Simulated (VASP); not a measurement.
Write the native input for VASP 6.6.1 that does the following.

```yaml
Task: single point
Functional: PBE
Potentials_or_basis: VASP PAW PBE potentials, release 64 (Te, Pt, Se)
Cutoff: 520 eV
k_mesh: 6 × 6 × 6
Occupations: gaussian, width 0.1 eV
Spin: no spin polarisation
Dipole_correction: no
Further_INCAR_settings: ALGO = Normal; EDIFF = 1e-07; NBANDS = 25
```

The structure of TePtSe3 lies in POSCAR:

```
TePtSe3
1.0
    3.2685207542      1.8870813392      3.4074064083
   -3.2685207542      1.8870813392      3.4074064083
    0.0000000000     -3.7741626726      3.4074064115
Te Pt Se
1 1 3
Direct
    0.5000000000      0.5000000000      0.5000000000
    0.0000000000      0.0000000000      0.0000000000
    0.0844289148      0.5000000000      0.9155710852
    0.9155710852      0.0844289148      0.5000000000
    0.5000000000      0.9155710852      0.0844289148
```

The cell was generated, and may not be a known phase.

The input as run:

INCAR

```
SYSTEM = TePtSe3
PREC = Accurate
ENCUT = 520
EDIFF = 1E-7
ISMEAR = 0
SIGMA = 0.1
LREAL = .FALSE.
LASPH = .TRUE.
NELM = 100
ALGO = Normal
ISIF = 2
LWAVE = .FALSE.
LCHARG = .FALSE.
GGA = PE
NBANDS = 25
```

KPOINTS

```
Automatic mesh
0
G
  6 6 6
  0 0 0
```

Potentials or basis: VASP PAW PBE potentials, release 64 (Te, Pt, Se).

Run with:

```console
$ cat potpaw_PBE.64/Te/POTCAR potpaw_PBE.64/Pt/POTCAR potpaw_PBE.64/Se/POTCAR > POTCAR
$ mpirun -np 1 vasp_std > vasp.out
```

It gave:

The pressure is -0.1 GPa and the band gap on the k mesh is zero (bands 17 and 18 overlap by 1.21 eV).

Caveat: spin-orbit coupling is left out, which moves the levels of the heavy elements.

Wall time 59 s on 1 thread of AMD EPYC 9R45 96-Core Processor (Zen 5) (shared host), peak memory 0.27 GiB.
